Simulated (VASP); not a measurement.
## Sc: single point with r2SCAN+rVV10

The system is Sc, a slab with vacuum.

```xyz
5
Lattice="3.1725 0.0000 0.0000 -1.5862 2.7474 0.0000 0.0000 0.0000 30.3619" Properties=species:S:1:pos:R:3 pbc="T T T"
Sc    0.0000    1.8316    7.0000
Sc    1.5862    0.9158    9.6865
Sc    0.0000    1.8316   12.3712
Sc    1.5862    0.9158   15.0104
Sc    0.0000    1.8316   17.7393
```

```yaml
Program: VASP 6.6.1
Task: single point
Functional: r2SCAN
Dispersion: rVV10
Potentials_or_basis: VASP PAW PBE potentials, release 64 (Sc_sv)
Cutoff: 520 eV
k_mesh: 15 × 15 × 1
Occupations: methfessel-paxton, width 0.1 eV
Spin: no spin polarisation
Dipole_correction: yes
Further_INCAR_settings: ALGO = Normal; EDIFF = 1e-07; NBANDS = 36
```

| Item | Value |
| --- | --- |
| Largest force | 0.180 eV/Å |
| Band gap on the k mesh | zero (an odd number of electrons rules out a gap without spin polarisation) |

Forces on the atoms (eV/Å):
```
Sc   0.000  0.000  0.018
Sc   0.000  0.000 -0.023
Sc   0.000  0.000 -0.087
Sc   0.000  0.000  0.180
Sc   0.000  0.000 -0.088
```

Levels at points of the mesh, in eV from the Fermi level:
```tsv
k point	band 24	band 25	band 26	band 27	band 28	band 29	band 30	band 31
(0.00, 0.00, 0.00)	-3.16	-2.28	-0.08	0.00	0.29	0.61	1.10	1.59
```

Wall time 50 min on 1 thread of Intel(R) Xeon(R) Platinum 8488C (Sapphire Rapids) (shared host), peak memory 0.97 GiB.

Caveat: the PAW data sets were made with another functional, which shifts forces and pressure a little.
